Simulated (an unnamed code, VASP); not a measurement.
Two plane-wave programs on W3Br

```
W Br
1.0
     4.62439    0.00000    0.00000
     0.00000    4.62439    0.00000
     0.00000    0.00000    4.47009
W Br
3 1
Direct
  0.00000 0.00000 0.00000
  0.00000 0.50000 0.50000
  0.50000 0.00000 0.50000
  0.50000 0.50000 0.50000
```

Alike in both runs: task relaxation of cell and atoms; functional PBE; k mesh 4 × 4 × 5; occupations gaussian, width 0.2 eV; no spin polarisation.

```csv
,VASP,unnamed code
version,VASP 6.6.1,unnamed code
potentials or method,"VASP PAW PBE potentials, release 64 (W_sv, Br)","scalar-relativistic, plane waves, PAW"
plane-wave cutoff (eV),600,420
valence electrons in the cell,49,49
```

```csv
,VASP,unnamed code,unnamed code less VASP
"gap on the k mesh at the Fermi level, each at its own relaxed structure (eV)",none,none,-
relaxed volume (Å³/atom),17.78,17.77,-0.009
relaxed length of the cell vector where the two differ most in proportion (Å),2.791,2.783,-0.0081
```

A gap of «none» marks a metal or a gap that the smearing closes.

Spin-orbit coupling is off throughout. Noted on VASP's run: the volume moved by over 15 %.

How long it took:

|  | VASP | unnamed code |
| --- | --- | --- |
| wall time | not given | 84 s |
| run on | 1 core | 1 thread |
| processor | Intel Xeon 6975P-C (Granite Rapids) | Intel Xeon at 2.5 GHz (Skylake/Cascade Lake) |
| launch command | `mpirun -np 1 vasp_std > vasp.out` | `dft run input.yaml --threads 1 --pin off --max-ram 2560MiB --backend cpu --events-out ev --progress --plain --runs-dir out` |

Each run was timed once on a shared host, so it is rough. The unnamed code's time covers its whole relaxation, of 14 steps. The unnamed code was a development build. These times show the scale of the cost.
